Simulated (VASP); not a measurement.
Crystal: BeH2.

```
Be H
1.0
     2.47843   -2.13885    0.00000
     2.47843    2.13885    0.00000
    -2.09278    0.00000    3.75449
Be H
2 4
Cartesian
  0.1928 1.0694 1.8772
  1.2392 -1.0694 0.0000
  2.7488 0.4934 1.2523
  1.1617 0.4934 0.6249
  1.7024 -0.4934 3.1296
  0.1153 -0.4934 2.5021
```

The cell was built from a structure type or drawn by symmetry, and may not be a known phase.

- Program: VASP 6.6.1
- Task: relaxation of cell and atoms
- Functional: PBE
- Potentials or basis: VASP PAW PBE potentials, release 64 (Be, H)
- Cutoff: 600 eV
- k mesh: 4 × 4 × 3
- Occupations: gaussian, width 0.15 eV
- Spin: no spin polarisation

At the start: pressure -10.3 GPa; volume 6.63 Å³/atom.

Task: Where does the relaxation end?

Result: Over 30 steps the energy falls by 335.0 meV/atom and the volume is 6.28 Å³/atom (-5.3 %); space group C2/c (No. 15, to 0.1 Å) before and after.

The path:
```
step  energy change (eV)  largest force (eV/Å)  pressure (GPa)  volume (Å³)
   1              0.0000                1.1763          -10.26        39.80
   2             -0.5184                0.9994           -5.40        37.38
   3             -0.8474                0.6073            4.68        34.35
   4             -0.8522                0.5284            7.61        33.71
   5             -1.0250                0.5080            6.69        34.66
   6             -1.4219                0.3751            2.96        37.51
   7             -1.1577                0.4582           -5.94        43.29
   8             -1.4912                0.2338           -0.01        39.25
   9             -1.5455                0.1736           -1.83        39.63
  10             -1.5486                0.1797           -2.30        39.73
  11             -1.5863                0.1701           -0.26        38.42
  12             -1.5976                0.1982            1.74        37.35
  13             -1.6249                0.1947            1.50        37.09
  14             -1.6856                0.2035            1.22        36.24
  15             -1.6068                0.5423            4.09        34.28
  16             -1.6924                0.2439            1.75        35.63
  17             -1.7319                0.2153           -0.05        36.08
  18             -1.7712                0.2081           -3.60        37.16
  19             -1.8042                0.1579           -2.80        36.92
  20             -1.9069                0.0945            0.28        36.18
  21             -1.8742                0.3983           10.41        34.54
  22             -1.9490                0.1788            3.38        35.60
  23             -1.9515                0.2169            4.66        35.39
  24             -1.9638                0.1716            5.13        35.46
  25             -1.9652                0.1483            5.46        35.50
  26             -1.9821                0.0672            4.05        35.92
  27             -1.9990                0.2103            0.19        37.18
  28             -1.9996                0.1776            0.70        37.00
  29             -2.0032                0.1496            0.56        37.18
  30             -2.0103                0.0659            0.17        37.71
```

Final structure:
```yaml
crystal:
  lattice:
    - [2.12709, -2.20060, -0.25169]
    - [2.12709, 2.20060, -0.25169]
    - [-2.30789, 0.00000, 4.30086]
  atoms:
    - { symbol: Be, position: [0.00000, 0.50000, 0.50000] }
    - { symbol: Be, position: [0.50000, 0.00000, 0.00000] }
    - { symbol: H, position: [0.62461, 0.02497, 0.34057] }
    - { symbol: H, position: [0.97503, 0.37539, 0.15943] }
    - { symbol: H, position: [0.02497, 0.62461, 0.84057] }
    - { symbol: H, position: [0.37539, 0.97503, 0.65943] }
```

Caveat: the k points lie up to 0.57 Å⁻¹ apart in the final cell, too coarse for converged energies and pressures of a metal; the relaxation stopped at a loose force limit of 0.08 eV/Å, so its end isn't a converged minimum.

The PBE cell relaxation behind this (6 atoms in its input) took 4.8 min of wall time on one MPI rank of Intel Xeon 8259CL. Launch command: `mpirun -np 1 vasp_std > vasp.out`. The host was shared, so the time is rough.
